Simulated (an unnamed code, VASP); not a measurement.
## PbS in VASP and in the unnamed code

The input POSCAR:

```
PbS
1.0
    0.0000000000      2.9872327164      2.9872327164
    2.9872327164      0.0000000000      2.9872327164
    2.9872327164      2.9872327164      0.0000000000
Pb S
1 1
Direct
    0.0000000000      0.0000000000      0.0000000000
    0.5000000000      0.5000000000      0.5000000000
```

File INCAR.step1:

```
SYSTEM = PbS
PREC = Accurate
ENCUT = 520
EDIFF = 1E-5
ISMEAR = 1
SIGMA = 0.05
LREAL = .FALSE.
LASPH = .TRUE.
NELM = 60
ALGO = Normal
ISIF = 2
LWAVE = .TRUE.
LCHARG = .FALSE.
GGA = PE
NBANDS = 17
```

Contents of INCAR.step2:

```
SYSTEM = PbS
PREC = Accurate
ENCUT = 520
EDIFF = 1E-7
ISMEAR = 1
SIGMA = 0.05
LREAL = .FALSE.
LASPH = .TRUE.
NELM = 60
ALGO = Normal
ISIF = 2
LWAVE = .FALSE.
LCHARG = .FALSE.
GGA = PE
LHFCALC = .TRUE.
HFSCREEN = 0.2079
PRECFOCK = Normal
ISTART = 1
NBANDS = 17
```

The input KPOINTS:

```
regular mesh
0
G
  4 4 4
  0 0 0
```

Input for the unnamed code:

```yaml
crystal:
  lattice:
    - [0.0, 2.9872327164, 2.9872327164]
    - [2.9872327164, 0.0, 2.9872327164]
    - [2.9872327164, 2.9872327164, 0.0]
  atoms:
    - { symbol: Pb, position: [0.0, 0.0, 0.0] }
    - { symbol: S, position: [0.5, 0.5, 0.5] }
kpoints:
  mp_grid: { grid: [4, 4, 4] }
hamiltonian:
  xc: hse06
scf:
  occupations: { method: cold, width: 0.05 }
  n_extra_bands: 4
output:
  forces: true
  stress: true
  eigenvalues: true
```

Alike in both runs: task single point; functional HSE06; k mesh 4 × 4 × 4; no spin polarisation.

|  | VASP | unnamed code |
| --- | --- | --- |
| version | VASP 6.6.1 | unnamed code |
| potentials or method | VASP PAW PBE potentials, release 64 (Pb_d, S) | plane waves |
| plane-wave cutoff (eV) | 520 | 420 |
| occupations | methfessel-paxton of order 1, width 0.05 eV | cold, width 0.05 eV |
| valence electrons in the cell | 20 | 20 |

```tsv
	VASP	unnamed code	unnamed code less VASP
gap on the k mesh at the Fermi level (eV)	0.89	0.88	-0.007
pressure (GPa)	-0.2	-0.1	+0.09
```

The unnamed code's warnings: stress exchange threshold loose, stress scf threshold loose.

The k mesh is coarse, so the values compare programs but aren't converged. Spin-orbit coupling is off throughout.

Cost of the runs:

|  | VASP | unnamed code |
| --- | --- | --- |
| wall time | not given | 5.6 s |
| run on | 1 core | 4 threads |
| processor | Intel Xeon 6975P-C (Granite Rapids) | Arm Neoverse V1 |
| launch command | `mpirun -np 1 vasp_std > vasp.out` | `dft run input.yaml --threads 4 --pin off --max-ram 3686MiB --backend cpu --events-out ev --progress --plain --runs-dir out` |

Each run was timed once on a shared host, so it is rough. A time includes anything else that the run computed. The unnamed code was a development build. These times show the scale of the cost.
